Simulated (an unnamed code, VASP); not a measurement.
**Mg3O2 in VASP and in the unnamed code**

```
CELL_PARAMETERS angstrom
-1.50856 1.50856 6.65378
1.50856 -1.50856 6.65378
1.50856 1.50856 -6.65378
ATOMIC_POSITIONS crystal
Mg 0.66944 0.66944 0.00000
Mg 0.33056 0.33056 0.00000
Mg 0.00000 0.00000 0.00000
O 0.82998 0.82998 0.00000
O 0.17002 0.17002 0.00000
```

Alike in both runs: functional PBE; k mesh 14 × 14 × 14; occupations gaussian, width 0.1 eV; no spin polarisation.

The unnamed code relaxed the structure, and its values are those at the end. VASP's run is a single point on that final structure, the one shown.

|  | VASP | unnamed code |
| --- | --- | --- |
| version | VASP 6.6.1 | unnamed code |
| potentials or method | VASP PAW PBE potentials, release 64 (Mg, O) | scalar-relativistic, plane waves, PAW |
| plane-wave cutoff (eV) | 520 | 420 |
| valence electrons in the cell | 18 | 42 |

VASP gave:

```
gap on the k mesh at the Fermi level (eV) : none
pressure (GPa)                            : -0.5
rms of the force components (eV/Å)        : 0.006
```

**Question.** What did the unnamed code give for the same quantities?

**Answer.** gap on the k mesh at the Fermi level (eV): none; pressure (GPa): 0.0; rms of the force components (eV/Å): 0.001.

A gap of «none» marks a metal or a gap that the smearing closes. With one functional, cell and mesh, what is left measures potentials, basis and numerics. VASP's potentials hold 18 valence electrons a cell and the unnamed code's 42, so a difference there can come from the potentials and not from the codes.

Cost of the runs:

- unnamed code: 175 s of wall time on 1 thread of an AMD EPYC (Zen 3), started by `dft run input.yaml --threads 1 --pin off --max-ram 2560MiB --backend cpu --events-out ev --progress --plain --runs-dir out`.

Each run was timed once on a shared host, so it is rough. The unnamed code's time covers its whole relaxation, of 7 steps. The unnamed code was a development build.
